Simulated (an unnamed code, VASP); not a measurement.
**One calculation of KBr, two programs**

```
CELL_PARAMETERS angstrom
0.00000 3.30000 3.30000
3.30000 0.00000 3.30000
3.30000 3.30000 0.00000
ATOMIC_POSITIONS crystal
Br 0.50000 0.50000 0.50000
K 0.00000 0.00000 0.00000
```

Alike in both runs: task single point; functional r2SCAN50; k mesh 4 × 4 × 4; non-collinear spin, spin-orbit coupling.

|  | VASP | unnamed code |
| --- | --- | --- |
| version | VASP 6.6.1 | unnamed code |
| potentials or method | VASP PAW PBE potentials, release 64 (Br, K_sv) | unnamed-code PAW |
| plane-wave cutoff (eV) | 440 | 500 |
| occupations | gaussian, width 0.01 eV | fixed |
| valence electrons in the cell | 16 | 16 |

The unnamed code gave:

* pressure (GPa): -0.1

**Question.** Which values does VASP return?

**Answer.** Pressure (GPa): -0.2.

VASP's potentials were made for PBE, not for r2SCAN50.

The k mesh is coarse, so the values compare programs but aren't converged.

Cost of the runs:

|  | VASP | unnamed code |
| --- | --- | --- |
| wall time | not given | 73 s |
| run on | 1 core | 1 thread |
| processor | Intel Xeon 6975P-C (Granite Rapids) | Intel Xeon 6975P-C (Granite Rapids) |
| launch command | `mpirun -np 1 vasp_ncl > vasp.out` | `dft run input.yaml --threads 1 --pin off --max-ram 2560MiB --backend cpu --events-out ev --progress --plain --runs-dir out` |

Each run was timed once on a shared host, so it is rough. A time includes anything else that the run computed. The unnamed code was a development build.
